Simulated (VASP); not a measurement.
# MgBeTe3: single point with PBE

MgBeTe3:

```xyz
5
Lattice="3.9738 -4.5575 -0.0030 3.9738 4.5575 -0.0030 -1.3808 0.0000 4.7552" Properties=species:S:1:pos:R:3 pbc="T T T"
Mg    3.2248    0.0000    2.1931
Be    7.5251    0.0000    0.8619
Te    0.9255   -1.6527    1.7676
Te    5.2612    0.0000    0.2224
Te    0.9255    1.6527    1.7676
```

The cell was generated, and may not be a known phase.

```json
{
  "Program": "VASP 6.6.1",
  "Task": "single point",
  "Functional": "PBE",
  "Potentials or basis": "VASP PAW PBE potentials, release 64 (Mg, Be, Te)",
  "Cutoff": "520 eV",
  "k mesh": "6 × 6 × 8",
  "Occupations": "gaussian, width 0.02 eV",
  "Spin": "no spin polarisation",
  "Dipole correction": "no",
  "Further INCAR settings": "ALGO = Normal; EDIFF = 1e-07; NBANDS = 19"
}
```

- Pressure: 0.0 GPa
- Largest force: 0.025 eV/Å
- Band gap on the k mesh: 0.35 eV

Forces on the atoms (eV/Å):
```
Mg  -0.006  0.000  0.000
Be  -0.006  0.000 -0.002
Te   0.018 -0.008  0.004
Te  -0.024  0.000 -0.006
Te   0.018  0.008  0.004
```

Levels at points of the mesh, in eV from the valence-band top:
```
           k point  band 9  band 10  band 11  band 12  band 13  band 14
(0.00, 0.00, 0.00)   -1.53    -1.26    -0.61     1.35     1.65     2.99
(0.50, 0.00, 0.00)   -1.59    -0.79    -0.03     0.36     2.70     2.86
(0.50, 0.50, 0.00)   -1.38    -1.19    -0.10     1.24     2.16     3.04
(0.00, 0.00, 0.50)   -2.25    -1.87    -1.17     1.06     2.05     3.14
(0.50, 0.00, 0.50)   -1.73    -1.01    -0.33     0.67     2.21     3.32
(0.50, 0.50, 0.50)   -1.55    -1.40    -0.33     1.33     2.50     3.82
```

It took 3.3 min on 1 thread of AMD EPYC 9R45 96-Core Processor (Zen 5), with other jobs on the host, peak memory 0.47 GiB.

Caveat: spin-orbit coupling is left out, which moves the levels of the heavy elements. A k mesh can miss the band edges.
